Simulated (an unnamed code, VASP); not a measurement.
## Two plane-wave programs on ZrSe2

The input INCAR:

```
PREC     = Accurate       # precision mode
ENCUT    = 400            # plane-wave cutoff, eV
EDIFF    = 1E-6           # SCF threshold, eV
ISMEAR   = 0              # smearing method
SIGMA    = 0.04           # smearing width, eV
LREAL    = False          # projectors in reciprocal space
LASPH    = True           # aspherical terms in the spheres
NELM     = 120            # most SCF steps
ALGO     = Normal         # electronic algorithm
ISIF     = 2              # what is computed and relaxed
LWAVE    = False          # write WAVECAR
LCHARG   = True           # write CHGCAR
LDIPOL   = True         
IDIPOL   = 3            
DIPOL    = 0.5 0.5 0.616
GGA      = RE             # functional
IVDW     = 12             # dispersion correction
LELF     = True           # ELF
LVHAR    = True         
LVACPOTAV= True         
NBANDS   = 19             # bands
GGA_COMPAT= False        
NELMDL   = -8
```

The input KPOINTS:

```
Automatic mesh
0
Gamma
  12 12 1
```

POSCAR

```
ZrSe2
1.0
    3.6877910595      0.0000000000      0.0000000000
   -1.8438955297      3.1937207413      0.0000000000
    0.0000000000      0.0000000000     24.2600000000
Se Zr
2 1
Direct
    0.3333333333      0.6666666667      0.5492067338
    0.6666666667      0.3333333333      0.6828450422
    0.0000000000      0.0000000000      0.6157494472
```

Input for the unnamed code:

```yaml
crystal:
  lattice:
    - [3.6877910595, 0.0, 0.0]
    - [-1.8438955297, 3.1937207413, 0.0]
    - [0.0, 0.0, 24.26]
  atoms:
    - { symbol: Se, position: [0.3333333333, 0.6666666667, 0.5492067338] }
    - { symbol: Zr, position: [0.0, 0.0, 0.6157494472] }
    - { symbol: Se, position: [0.6666666667, 0.3333333333, 0.6828450422] }
basis:
  ecutwfc: 420
kpoints:
  mp_grid: { grid: [12, 12, 1] }
hamiltonian:
  xc: revpbe
  dispersion: d3bj
  pseudopotentials: { kind: paw, paw: { folder: soft_1 } }
scf:
  occupations: { method: gaussian, width: 0.04 }
  n_extra_bands: 7
  max_iter: 160
output:
  forces: true
  eigenvalues: true
  write_density: true
  write_potential: true
  elf: true
  volumetric_format: npy
efield:
  axis: 3
  dipole_correction: true
```

Alike in both runs: task single point; functional revPBE; dispersion D3(BJ); k mesh 12 × 12 × 1; occupations gaussian, width 0.04 eV; no spin polarisation.

|  | VASP | unnamed code |
| --- | --- | --- |
| version | VASP 6.6.1 | unnamed code |
| potentials or method | VASP PAW PBE potentials, release 64 (Se, Zr_sv), cutoff 400 eV | scalar-relativistic, plane waves, PAW |
| valence electrons in the cell | 24 | 44 |

VASP gave:

| Item | Value |
| --- | --- |
| gap on the k mesh at the Fermi level (eV) | 0.17 |
| least direct gap on the mesh (eV) | 1.07 |
| rms of the force components (eV/Å) | 0.056 |

Which values does the unnamed code return?

gap on the k mesh at the Fermi level (eV): 0.17; least direct gap on the mesh (eV): 1.07; rms of the force components (eV/Å): 0.051.

VASP's potentials were made for PBE, not for revPBE. VASP's potentials hold 24 valence electrons a cell and the unnamed code's 44, so a difference there can come from the potentials and not from the codes. The unnamed code's warnings: xc potential rough in thin density.

Run times:

|  | unnamed code | VASP |
| --- | --- | --- |
| wall time | 11 s | not given |
| run on | 2 threads | 1 core |
| processor | Intel Xeon Platinum 8259CL (Skylake/Cascade Lake) | Intel Xeon Platinum 8375C (Ice Lake) |
| launch command | `dft run input.yaml --threads 2 --pin off --max-ram 5120MiB --backend cpu --events-out ev --progress --plain --runs-dir out` | `mpirun -np 1 vasp_std > vasp.out` |

Each time is that of a single run on a host shared with other jobs, which can slow it. A run may also have computed things that aren't shown. The unnamed code was a development build. These times show the scale of the cost.
